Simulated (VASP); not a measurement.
A run of VASP 6.6.1 is set up as follows.

Contents of POSCAR:

```
TiO2
1.0
    2.6711600402     -2.6712510909     -0.0192608401
    2.6711600402      2.6712510909     -0.0192608401
   -2.6353413730      0.0000000000      4.5955052463
Ti O
2 4
Direct
    0.1249747467      0.8750252533      0.2500000000
    0.8750252533      0.1249747467      0.7500000000
    0.3322819419      0.0822483592      0.6645446501
    0.6677180581      0.9177516408      0.3354553499
    0.9177516408      0.6677180581      0.8354553499
    0.0822483592      0.3322819419      0.1645446501
```

INCAR.step1

```
SYSTEM = TiO2
ALGO = Normal
EDIFF = 1E-4
ENCUT = 520
GGA = PE
ISMEAR = 0
LASPH = .True.
LCHARG = .False.
LREAL = .False.
LWAVE = .True.
NBANDS = 33
NELM = 60
PREC = Accurate
SIGMA = 0.05
```

Contents of INCAR.step2:

```
SYSTEM = TiO2
ALGO = Normal
EDIFF = 1E-6
ENCUT = 520
ISIF = 2
ISMEAR = 0
ISTART = 1
LASPH = .True.
LCHARG = .False.
LMIXTAU = .True.
LREAL = .False.
LWAVE = .False.
METAGGA = R2SCAN
NBANDS = 33
NELM = 60
PREC = Accurate
SIGMA = 0.05
```

The input KPOINTS:

```
k-points
0
Gamma
  6 6 6
  0 0 0
```

Potentials or basis: VASP PAW PBE potentials, release 64 (Ti_sv, O).

Run with:

```sh
$ cat potpaw_PBE.64/Ti_sv/POTCAR potpaw_PBE.64/O/POTCAR > POTCAR
$ cp INCAR.step1 INCAR
$ mpirun -np 1 vasp_std > vasp.out
$ cp INCAR.step2 INCAR
$ mpirun -np 1 vasp_std > vasp.out
```

(1) Estimate the largest force.

(2) Estimate the band gap on the k mesh.

Results:

(1) 1.164 eV/Å.

(2) 2.67 eV (least direct gap 2.96 eV).

Caveat: the cell differs from its parent crystal (strain -0.0450 x Voigt [0, 0, 1, 0, 0, 0]); the PAW data sets were made with another functional, which shifts forces and pressure a little.

Time and hardware: the r2SCAN single point behind this (6 atoms in its input) took 11 min on one MPI rank of Intel Xeon 8259CL. The host was shared with other jobs.
